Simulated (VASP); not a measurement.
# MoS2 in VASP: a series of runs, part 2 of 2

VASP 6.6.1. The steps go on from the part before.

### 3 Single point, PBEsol

This run uses another cell than the first one.

Contents of INCAR:

```
PREC = Accurate ; ENCUT = 500
EDIFF = 1E-6 ; ISMEAR = -1
SIGMA = 0.15 ; LREAL = False
LASPH = True ; NELM = 120
ALGO = Normal ; ISIF = 2
LWAVE = False ; LCHARG = False
GGA = PS ; NBANDS = 35
GGA_COMPAT = False
```

Contents of KPOINTS:

```
Automatic mesh
0
Gamma
  8 8 1
```

Contents of POSCAR:

```
MoS2
1.0
    3.0746405303      0.0000000000      0.0000000000
   -1.5373207479      2.6627173809      0.0000000000
    0.0000000000      0.0000000000     20.9226715012
Mo S
2 4
Direct
    0.6666666667      0.3333333333      0.1488400000
    0.3333333333      0.6666666667      0.8511600000
    0.3333333333      0.6666666667      0.2203750000
    0.6666666667      0.3333333333      0.9227490000
    0.3333333333      0.6666666667      0.0772510000
    0.6666666667      0.3333333333      0.7796250000
```

Potentials or basis: VASP PAW PBE potentials, release 64 (Mo_sv, S).

Command:

```bash
$ cat potpaw_PBE.64/Mo_sv/POTCAR potpaw_PBE.64/S/POTCAR > POTCAR
$ mpirun -np 1 vasp_std > vasp.out
```

OUTCAR:

```text
PREC = Accurate
   ENCUT = 500
   EDIFF = 1E-6
   ISMEAR = -1
   LREAL = False
   LASPH = True
   NELM = 120
   ISIF = 2
   GGA = PS

 ion  position               nearest neighbor table
   1  0.667  0.333  0.149-   3 2.32   3 2.32   3 2.32   5 2.32   5 2.32   5 2.32
   2  0.333  0.667  0.851-   6 2.32   6 2.32   6 2.32   4 2.32   4 2.32   4 2.32
   3  0.333  0.667  0.220-   1 2.32   1 2.32   1 2.32
   4  0.667  0.333  0.923-   2 2.32   2 2.32   2 2.32
   5  0.333  0.667  0.077-   1 2.32   1 2.32   1 2.32
   6  0.667  0.333  0.780-   2 2.32   2 2.32   2 2.32

  LATTYP: Found a hexagonal cell.
 ALAT       =     3.0746405303
 C/A-ratio  =     6.8049163130

  Lattice vectors:

 A1 = (   3.0746405303,   0.0000000000,   0.0000000000)
 A2 = (  -1.5373207479,   2.6627173809,   0.0000000000)
 A3 = (   0.0000000000,   0.0000000000,  20.9226715012)

Analysis of symmetry for initial positions (statically):
=====================================================================
 Subroutine PRICEL returns:
 Original cell was already a primitive cell.

 Routine SETGRP: Setting up the symmetry group for a
 hexagonal supercell.

 Subroutine GETGRP returns: Found 12 space group operations
 (whereof 12 operations were pure point group operations)
 out of a pool of 24 trial point group operations.

The static configuration has the point symmetry D_3d.

Analysis of symmetry for dynamics (positions and initial velocities):
=====================================================================
 Subroutine PRICEL returns:
 Original cell was already a primitive cell.

 Routine SETGRP: Setting up the symmetry group for a
 hexagonal supercell.

 Subroutine GETGRP returns: Found 12 space group operations
 (whereof 12 operations were pure point group operations)
 out of a pool of 24 trial point group operations.

The dynamic configuration has the point symmetry D_3d.

 Subroutine INISYM returns: Found 12 space group operations
 (whereof 12 operations are pure point group operations),
 and found     1 'primitive' translations

----------------------------------------------------------------------------------------

                                     Primitive cell

  volume of cell :     171.2918

  direct lattice vectors                    reciprocal lattice vectors
     3.074640530  0.000000000  0.000000000     0.325241273  0.187778155  0.000000000
    -1.537320748  2.662717381  0.000000000     0.000000000  0.375556192  0.000000000
     0.000000000  0.000000000 20.922671501     0.000000000  0.000000000  0.047795044

  length of vectors
     3.074640530  3.074641269 20.922671501     0.375556282  0.375556192  0.047795044

  position of ions in fractional coordinates (direct lattice)
     0.666666667  0.333333333  0.148840000
     0.333333333  0.666666667  0.851160000
     0.333333333  0.666666667  0.220375000
     0.666666667  0.333333333  0.922749000
     0.333333333  0.666666667  0.077251000
     0.666666667  0.333333333  0.779625000

  ion indices of the primitive-cell ions
   primitive index   ion index
                 1           1
                 2           2
                 3           3
[... 29 lines left out ...]

 Following reciprocal coordinates:
            Coordinates               Weight
  0.000000  0.000000  0.000000      1.000000
  0.125000  0.000000  0.000000      6.000000
  0.250000  0.000000  0.000000      6.000000
  0.375000  0.000000  0.000000      6.000000
  0.500000  0.000000  0.000000      3.000000
  0.125000  0.125000  0.000000      6.000000
  0.250000  0.125000  0.000000     12.000000
  0.375000  0.125000  0.000000     12.000000
  0.250000  0.250000  0.000000      6.000000
  0.375000  0.250000  0.000000      6.000000
   k-points           NKPTS =     10   k-points in BZ     NKDIM =     10   number of bands    NBANDS=     35
   number of dos      NEDOS =    301   number of ions     NIONS =      6
   total plane-waves  NPLWV =  92160
   dimension x,y,z NGX =    24 NGY =   24 NGZ =  160
   dimension x,y,z NGXF=    48 NGYF=   48 NGZF=  320
   ions per type =               2   4
   NGX,Y,Z   is equivalent  to a cutoff of  12.98, 12.98, 12.71 a.u.
   NGXF,Y,Z  is equivalent  to a cutoff of  25.95, 25.95, 25.43 a.u.
 SYSTEM =  unknown system
   PREC   = accura    normal or accurate (medium, high low for compatibility)
   ISTART =      0    job   : 0-new  1-cont  2-samecut
   ICHARG =      2    charge: 1-file 2-atom 10-const
   ISPIN  =      1    spin polarized calculation?
   LNONCOLLINEAR =      F non collinear calculations
   LSORBIT =      F    spin-orbit coupling
   LASPH  =      T    aspherical Exc in radial PAW
   ENCUT  =  500.0 eV  36.75 Ry    6.06 a.u.   5.61  5.61 38.15*2*pi/ulx,y,z
   NELM   =    120;   NELMIN=  2; NELMDL= -5     # of ELM steps
   EDIFF  = 0.1E-05   stopping-criterion for ELM
   LREAL  =      F    real-space projection
   EDIFFG = 0.1E-04   stopping-criterion for IOM
   NSW    =      0    number of steps for IOM
   IBRION =     -1    ionic relax: 0-MD 1-quasi-New 2-CG
   NFREE  =      0    steps in history (QN), initial steepest desc. (CG)
   ISIF   =      2    stress and relaxation
   ISYM   =      2    0-nonsym 1-usesym 2-fastsym
   POTIM  = 0.5000    time-step for ionic-motion
   TEBEG  =    0.0;   TEEND  =   0.0 temperature during run
   PSTRESS=    0.0 pullay stress
   NELECT =      52.0000    total number of electrons
   NUPDOWN=      -1.0000    fix difference up-down
   EMIN   =  10.00;   EMAX   =-10.00  energy-range for DOS
   EFERMI =   0.00;   METHOD = LEGACY
   ISMEAR =    -1;   SIGMA  =   0.15  broadening in eV -4-tet -1-fermi 0-gaus
   EFERMI_NEDOS =   21; number of points for ismear=-14 and -15
   IALGO  =     38    algorithm
   IMIX   =      4    mixing-type and parameters
     AMIX     =   0.40;   BMIX     =  1.00
     AMIX_MAG =   1.60;   BMIX_MAG =  1.00
  volume/ion in A,a.u.               =      28.55       192.66
  Fermi-wavevector in a.u.,A,eV,Ry     =   1.100264  2.079198 16.470967  1.210582
  Thomas-Fermi vector in A             =   2.236673
   LORBIT       =      0    0 simple, 1 ext, 2 COOP (PROOUT), +10 PAW based schemes
   GGA     = PS    functional components
   LHFCALC =     F    Hartree Fock is set to
   AEXX    =    0.0000 exact exchange contribution
   IVDW    =     0    specifies the selected vdW correction
   LEPSILON=     F    determine dielectric tensor
   LRPA    =     F    only Hartree local field effects (RPA)
 non-spin polarized calculation
  energy-cutoff  :      500.00
  volume of cell :      171.29
 maximum number of plane-waves:      4385
 NGX is ok and might be reduce to    24

 number of electron      51.9999996 magnetization

 Free energy of the ion-electron system (eV)
  ---------------------------------------------------
  ext. energy  EPLUGINS =         0.00000000
  ---------------------------------------------------
  free energy    TOTEN  =       -46.48042840 eV

  energy without entropy =      -46.47765189  energy(sigma->0) =      -46.47904014

 E-fermi :   3.0039     XC(G=0):  -7.0362

 val. band max:        2.4124378943   @ k =   0.0000   0.0000   0.0000
 cond. band min:       3.9938296596   @ k =   0.2500   0.1250   0.0000
 fundamental gap:      1.5813917653
 Fermi energy:         3.0039317967

 k-point     1 :       0.0000    0.0000    0.0000
  band No.  band energies     occupation
      1     -58.6480      2.00000
      2     -58.6480      2.00000
      3     -32.9479      2.00000
      4     -32.9479      2.00000
      5     -32.6007      2.00000
      6     -32.6007      2.00000
[... 369 lines left out ...]
     34       7.6020      0.00000
     35       9.0522      0.00000

------------------------ aborting loop because EDIFF is reached ----------------------------------------

  FORCE on cell =-STRESS in cart. coord.  units (eV):
  Direction    XX          YY          ZZ          XY          YZ          ZX
  --------------------------------------------------------------------------------------
  -------------------------------------------------------------------------------------
  Total        8.4646653      8.4646689     11.2129005     -0.0000015      0.0000000     -0.0000000
  in kB       79.1742237     79.1742578    104.8798344     -0.0000144      0.0000000     -0.0000000
  external PRESSURE =      87.7427720 kB  Pullay stress =       0.0000000 kB

 VOLUME and BASIS-vectors are now :
 -----------------------------------------------------------------------------
  energy-cutoff  :      500.00
  volume of cell :      171.29
      direct lattice vectors                 reciprocal lattice vectors
     3.074640530  0.000000000  0.000000000     0.325241273  0.187778155  0.000000000
    -1.537320748  2.662717381  0.000000000     0.000000000  0.375556192  0.000000000
     0.000000000  0.000000000 20.922671501     0.000000000  0.000000000  0.047795044

 POSITION                                       TOTAL-FORCE (eV/Angst)
 -----------------------------------------------------------------------------------
      1.53732      0.88757      3.11413        -0.000000      0.000000     -0.005533
     -0.00000      1.77514     17.80854         0.000000     -0.000000      0.005533
     -0.00000      1.77514      4.61083        -0.000000     -0.000000      1.881516
      1.53732      0.88757     19.30637        -0.000000     -0.000000      1.873616
     -0.00000      1.77514      1.61630        -0.000000      0.000000     -1.873616
      1.53732      0.88757     16.31184         0.000000      0.000000     -1.881516
 -----------------------------------------------------------------------------------
    total drift:                                0.000000     -0.000000      0.000000

  FREE ENERGIE OF THE ION-ELECTRON SYSTEM (eV)
  ---------------------------------------------------
  free  energy   TOTEN  =       -46.4804284007 eV

  energy  without entropy=      -46.4776518857  energy(sigma->0) =      -46.47904014
```

OSZICAR:

```text
N       E                     dE             d eps       ncg     rms          rms(c)
DAV:   1     0.433625732560E+03    0.43363E+03   -0.28029E+04   812   0.128E+03
DAV:   2    -0.237262576627E+02   -0.45735E+03   -0.44422E+03   858   0.335E+02
DAV:   3    -0.484714776968E+02   -0.24745E+02   -0.24338E+02   885   0.711E+01
[... 13 lines left out ...]
DAV:  17    -0.464803466613E+02   -0.91767E-04   -0.40067E-06   744   0.678E-03    0.778E-03
DAV:  18    -0.464804031099E+02   -0.56449E-04   -0.30785E-06   685   0.661E-03    0.424E-03
DAV:  19    -0.464804126858E+02   -0.95758E-05   -0.23262E-07   492   0.184E-03    0.315E-03
DAV:  20    -0.464804274139E+02   -0.14728E-04   -0.48704E-07   530   0.213E-03    0.128E-03
DAV:  21    -0.464804284007E+02   -0.98677E-06   -0.37189E-08   460   0.644E-04
   1 F= -.46480428E+02 E0= -.46479040E+02  d E =-.277651E-02
```

Wall time 1.7 min (1 thread of Intel Xeon 8481C, shared host); peak memory 0.29 GiB.

What came out:

```
Free energy            : -46.4804 eV
Largest force          : 1.882 eV/Å
Band gap on the k mesh : 1.58 eV (least direct gap 2.25 eV)
```

Forces in eV/Å, atoms in the order of the input:
```
Mo   0.000  0.000 -0.006
Mo   0.000  0.000  0.006
S    0.000  0.000  1.882
S    0.000  0.000  1.874
S    0.000  0.000 -1.874
S    0.000  0.000 -1.882
```

Caveat: there is no dipole correction, which matters where the two faces differ; the PAW data sets were made with another functional, which shifts forces and pressure a little.

### 4 Single point, PBEsol

This run uses another cell than the first one.

Contents of INCAR:

```
SYSTEM = MoS2
PREC = Accurate
ENCUT = 500
EDIFF = 1E-6
ISMEAR = -1
SIGMA = 0.15
LREAL = .False.
LASPH = .True.
NELM = 120
ALGO = Normal
ISIF = 2
LWAVE = .False.
LCHARG = .False.
GGA = PS
NBANDS = 35
GGA_COMPAT = .False.
```

Contents of KPOINTS:

```
Automatic mesh
0
Gamma
  8 8 1
  0 0 0
```

POSCAR, as its differences from that of step 3:

```diff
@@ -2,5 +2,5 @@
 1.0
-    3.0746405303      0.0000000000      0.0000000000
-   -1.5373207479      2.6627173809      0.0000000000
-    0.0000000000      0.0000000000     20.9226715012
+    3.2622431866      0.0000000000      0.0000000000
+   -1.6311221055      2.8251860820      0.0000000000
+    0.0000000000      0.0000000000     22.1992918772
 Mo S
```

Potentials or basis: VASP PAW PBE potentials, release 64 (Mo_sv, S).

Command:

```bash
$ cat potpaw_PBE.64/Mo_sv/POTCAR potpaw_PBE.64/S/POTCAR > POTCAR
$ mpirun -np 1 vasp_std > vasp.out
```

OUTCAR:

```text
SYSTEM = MoS2
   PREC = Accurate
   ENCUT = 500
   EDIFF = 1E-6
   ISMEAR = -1
   LREAL = .False.
   LASPH = .True.
   NELM = 120
   ISIF = 2
   GGA = PS

 ion  position               nearest neighbor table
   1  0.667  0.333  0.149-   3 2.46   3 2.46   3 2.46   5 2.46   5 2.46   5 2.46
   2  0.333  0.667  0.851-   6 2.46   6 2.46   6 2.46   4 2.46   4 2.46   4 2.46
   3  0.333  0.667  0.220-   1 2.46   1 2.46   1 2.46
   4  0.667  0.333  0.923-   2 2.46   2 2.46   2 2.46
   5  0.333  0.667  0.077-   1 2.46   1 2.46   1 2.46
   6  0.667  0.333  0.780-   2 2.46   2 2.46   2 2.46

  LATTYP: Found a hexagonal cell.
 ALAT       =     3.2622431866
 C/A-ratio  =     6.8049163129

  Lattice vectors:

 A1 = (   3.2622431866,   0.0000000000,   0.0000000000)
 A2 = (  -1.6311221055,   2.8251860820,   0.0000000000)
 A3 = (   0.0000000000,   0.0000000000,  22.1992918772)

Analysis of symmetry for initial positions (statically):
=====================================================================
 Subroutine PRICEL returns:
 Original cell was already a primitive cell.

 Routine SETGRP: Setting up the symmetry group for a
 hexagonal supercell.

 Subroutine GETGRP returns: Found 12 space group operations
 (whereof 12 operations were pure point group operations)
 out of a pool of 24 trial point group operations.

The static configuration has the point symmetry D_3d.

Analysis of symmetry for dynamics (positions and initial velocities):
=====================================================================
 Subroutine PRICEL returns:
 Original cell was already a primitive cell.

 Routine SETGRP: Setting up the symmetry group for a
 hexagonal supercell.

 Subroutine GETGRP returns: Found 12 space group operations
 (whereof 12 operations were pure point group operations)
[... 113 lines left out ...]
   IMIX   =      4    mixing-type and parameters
     AMIX     =   0.40;   BMIX     =  1.00
     AMIX_MAG =   1.60;   BMIX_MAG =  1.00
  volume/ion in A,a.u.               =      34.10       230.12
  Fermi-wavevector in a.u.,A,eV,Ry     =   1.036991  1.959629 14.631038  1.075351
  Thomas-Fermi vector in A             =   2.171408
   LORBIT       =      0    0 simple, 1 ext, 2 COOP (PROOUT), +10 PAW based schemes
   GGA     = PS    functional components
   LHFCALC =     F    Hartree Fock is set to
   AEXX    =    0.0000 exact exchange contribution
   IVDW    =     0    specifies the selected vdW correction
   LEPSILON=     F    determine dielectric tensor
   LRPA    =     F    only Hartree local field effects (RPA)
 non-spin polarized calculation
  energy-cutoff  :      500.00
  volume of cell :      204.60
 maximum number of plane-waves:      5248
 NGX is ok and might be reduce to    24

 number of electron      52.0000002 magnetization

 Free energy of the ion-electron system (eV)
  ---------------------------------------------------
  ext. energy  EPLUGINS =         0.00000000
  ---------------------------------------------------
  free energy    TOTEN  =       -46.44704176 eV

  energy without entropy =      -46.43965437  energy(sigma->0) =      -46.44334806

 E-fermi :   1.5271     XC(G=0):  -6.4443

 val. band max:        1.0276915506   @ k =   0.0000   0.0000   0.0000
 cond. band min:       2.3517143061   @ k =   0.3750   0.2500   0.0000
 fundamental gap:      1.3240227554
 Fermi energy:         1.5270806139

 k-point     1 :       0.0000    0.0000    0.0000
  band No.  band energies     occupation
      1     -60.1636      2.00000
      2     -60.1636      2.00000
      3     -34.2792      2.00000
      4     -34.2792      2.00000
      5     -34.1369      2.00000
      6     -34.1369      2.00000
[... 369 lines left out ...]
     34       5.0601      0.00000
     35       7.3043      0.00000

------------------------ aborting loop because EDIFF is reached ----------------------------------------

  FORCE on cell =-STRESS in cart. coord.  units (eV):
  Direction    XX          YY          ZZ          XY          YZ          ZX
  --------------------------------------------------------------------------------------
  -------------------------------------------------------------------------------------
  Total       -8.9853245     -8.9853283     -7.7771513      0.0000016      0.0000000      0.0000000
  in kB      -70.3625927    -70.3626231    -60.9015882      0.0000128      0.0000000      0.0000000
  external PRESSURE =     -67.2089346 kB  Pullay stress =       0.0000000 kB

 VOLUME and BASIS-vectors are now :
 -----------------------------------------------------------------------------
  energy-cutoff  :      500.00
  volume of cell :      204.60
      direct lattice vectors                 reciprocal lattice vectors
     3.262243187  0.000000000  0.000000000     0.306537540  0.176979548  0.000000000
    -1.631122106  2.825186082  0.000000000     0.000000000  0.353958986  0.000000000
     0.000000000  0.000000000 22.199291877     0.000000000  0.000000000  0.045046482

 POSITION                                       TOTAL-FORCE (eV/Angst)
 -----------------------------------------------------------------------------------
      1.63112      0.94173      3.30414        -0.000000     -0.000000     -0.006864
     -0.00000      1.88346     18.89515        -0.000000      0.000000      0.006864
     -0.00000      1.88346      4.89217         0.000000      0.000000     -1.196317
      1.63112      0.94173     20.48437         0.000000      0.000000     -1.172835
     -0.00000      1.88346      1.71492        -0.000000      0.000000      1.172835
      1.63112      0.94173     17.30712         0.000000     -0.000000      1.196317
 -----------------------------------------------------------------------------------
    total drift:                                0.000000     -0.000000      0.000000

  FREE ENERGIE OF THE ION-ELECTRON SYSTEM (eV)
  ---------------------------------------------------
  free  energy   TOTEN  =       -46.4470417552 eV

  energy  without entropy=      -46.4396543729  energy(sigma->0) =      -46.44334806
```

stdout:

```text
POSCAR found type information on POSCAR MoS
 POSCAR found :  2 types and       6 ions
 scaLAPACK will be used
 -----------------------------------------------------------------------------
|                                                                             |
|                                                                             |
|     You enforced a specific xc type in the INCAR file but a different       |
|     I HOPE YOU KNOW WHAT YOU ARE DOING!                                     |
|                                                                             |
 -----------------------------------------------------------------------------

 LDA part: xc-table for (Slater+PW92), standard interpolation
 POSCAR, INCAR and KPOINTS ok, starting setup
 FFT: planning ... GRIDC
 FFT: planning ... GRID_SOFT
 FFT: planning ... GRID
 WAVECAR not read
 entering main loop
```

Wall time 1.9 min (1 thread of Intel Xeon 8481C, shared host); peak memory 0.3 GiB.

Results:

```yaml
Free_energy: -46.4470 eV
Largest_force: 1.196 eV/Å
Band_gap_on_the_k_mesh: 1.32 eV (least direct gap 1.76 eV)
```

Forces on the atoms (eV/Å):
```
Mo   0.000  0.000 -0.007
Mo   0.000  0.000  0.007
S    0.000  0.000 -1.196
S    0.000  0.000 -1.173
S    0.000  0.000  1.173
S    0.000  0.000  1.196
```

Caveat: there is no dipole correction, which matters where the two faces differ; the PAW data sets were made with another functional, which shifts forces and pressure a little.

### 5 Overview

| cell | gap on the mesh (eV) | largest force (eV/Å) |
| --- | --- | --- |
| a = 3.131, b = 3.131, c = 21.303 Å, angles 90.0, 90.0, 120.0°, 6 atoms | 1.52 | 0.78 |
| a = 3.075, b = 3.075, c = 20.923 Å, angles 90.0, 90.0, 120.0°, 6 atoms | 1.58 | 1.88 |
| a = 3.262, b = 3.262, c = 22.199 Å, angles 90.0, 90.0, 120.0°, 6 atoms | 1.32 | 1.20 |

Alike in all rows: task single point; level PBEsol; potentials or basis VASP PAW PBE potentials, release 64 (Mo_sv, S); no spin polarisation; k mesh 8 × 8 × 1; cutoff (eV) 500; smearing fermi-dirac 0.15 eV.

Caveats: there is no dipole correction, which matters where the two faces differ; the PAW data sets were made with another functional, which shifts forces and pressure a little.

Absolute energies hang on the potentials; compare differences alone.
